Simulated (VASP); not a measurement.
Runs of VASP 6.6.1 on Au. The structure is that of space group Fm-3m (No. 225), or close to it. The cells are those of the table. 

```tsv
task	level	cell	cutoff (eV)	gap on the mesh (eV)	pressure (GPa)	relaxed volume (Å³/atom)
single point	r2SCAN	a = 2.914 Å, angles 60.0°, 1 atom	550	none	0.3	-
single point	revPBE	a = 2.958 Å, angles 60.0°, 1 atom	500	none	-0.2	-
relaxation of cell and atoms	revPBE	relaxed from a = 2.936 Å, angles 60.0°, 1 atom	500	none	0.0	(a)
single point	r2SCAN+D3(BJ)	a = 2.897 Å, angles 60.0°, 1 atom	550	none	0.3	-
relaxation of cell and atoms	r2SCAN+D3(BJ)	relaxed from a = 2.936 Å, angles 60.0°, 1 atom	550	none	-0.1	17.23
```

Alike in all rows: potentials or basis VASP PAW PBE potentials, release 64 (Au); no spin polarisation; k mesh 7 × 7 × 7; smearing fermi-dirac 0.0994 eV.

**Question.** Fill in the values left out.

**Answer.** (a) 18.27.

Caveats: all runs use coarse meshes; the PAW data sets were made with another functional, which shifts forces and pressure a little; spin-orbit coupling is left out, which moves the levels of the heavy elements.

A k mesh can miss the band edges, and the runs leave out spin-orbit coupling on Au.

A gap of «none» marks levels without a gap at the run's occupations.

Wall-clock times: revPBE single point, 2.9 s; revPBE cell relaxation, 8.2 s; r2SCAN single point, 16 s; r2SCAN+D3(BJ) single point, 20 s; r2SCAN+D3(BJ) cell relaxation, 60 s. They ran on one MPI rank of Intel Xeon 8481C. Launch command: `mpirun -np 1 vasp_std > vasp.out`. Each time covers all that its run computed. The hosts were shared with other jobs.
